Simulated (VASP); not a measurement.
**ScSn7O16 (a cell with a defect): single point with LDA**

System: ScSn7O16 (a cell with a defect).

```
Sn O Sc
1.0
     4.82746    4.82746    0.00000
    -4.82746    4.82746    0.00000
     0.00000    0.00000    6.47591
Sn O Sc
7 16 1
Direct
  0.99958 0.50095 0.25385
  0.49931 0.00138 0.24896
  0.99950 0.00101 0.00041
  0.49942 0.50113 0.00041
  0.99928 0.50109 0.74697
  0.49970 0.00088 0.75194
  0.99950 0.00105 0.50041
  0.00310 0.80841 0.25067
  0.50303 0.30503 0.24758
  0.99656 0.19349 0.25032
  0.49543 0.69773 0.24628
  0.30303 0.00470 0.00023
  0.80842 0.50464 0.00072
  0.19046 0.49759 0.00007
  0.69597 0.99744 0.00065
  0.00242 0.80856 0.75047
  0.50347 0.30452 0.75457
  0.99586 0.19363 0.75021
  0.49586 0.69724 0.75327
  0.30516 0.00487 0.50058
  0.80675 0.50450 0.50060
  0.19208 0.49739 0.50023
  0.69383 0.99740 0.50027
  0.49944 0.50107 0.50041
```

```json
{
  "Program": "VASP 6.6.1",
  "Task": "single point",
  "Functional": "LDA",
  "Potentials or basis": "VASP PAW LDA potentials, release 64 (Sn_d, O, Sc_sv)",
  "Cutoff": "520 eV",
  "k mesh": "1 × 1 × 1, shifted",
  "Occupations": "fermi-dirac, width 0.01 eV",
  "Spin": "no spin polarisation"
}
```

| Property | Result |
| --- | --- |
| Largest force | 0.164 eV/Å |

Forces on the atoms (eV/Å):
```
Sn  -0.009  0.000  0.017
Sn   0.008 -0.008 -0.008
Sn   0.001  0.000  0.001
Sn   0.000  0.002  0.002
Sn   0.010  0.001 -0.017
Sn  -0.008  0.004  0.004
Sn   0.000  0.000  0.001
O   -0.089  0.050 -0.008
O   -0.043 -0.006 -0.088
O    0.071 -0.050  0.012
O    0.070 -0.014 -0.008
O    0.068  0.035  0.005
O    0.083  0.044 -0.011
O   -0.082 -0.046  0.014
O   -0.071 -0.035 -0.004
O   -0.073  0.050 -0.013
O   -0.068  0.012  0.010
O    0.088 -0.049  0.007
O    0.046  0.004  0.084
O    0.084  0.033  0.000
O    0.131  0.095 -0.022
O   -0.132 -0.089  0.022
O   -0.083 -0.033  0.002
Sc  -0.003  0.001  0.001
```

Levels at points of the mesh, in eV from the Fermi level:
```csv
k point,band 99,band 100,band 101,band 102,band 103,band 104,band 105,band 106,band 107,band 108
"(0.25, 0.25, 0.25)",-0.82,-0.76,-0.71,-0.66,-0.33,2.58,3.88,4.09,4.43,4.56
```

Wall time 4 min on 1 thread of Intel Xeon 8481C (shared host), peak memory 0.34 GiB.

Caveat: the cell carries a net charge on a neutralising background, which shifts energy and pressure; the cell is charged against a uniform background, so pressure and absolute levels hang on convention; spin-orbit coupling is left out, which moves the levels of the heavy elements.
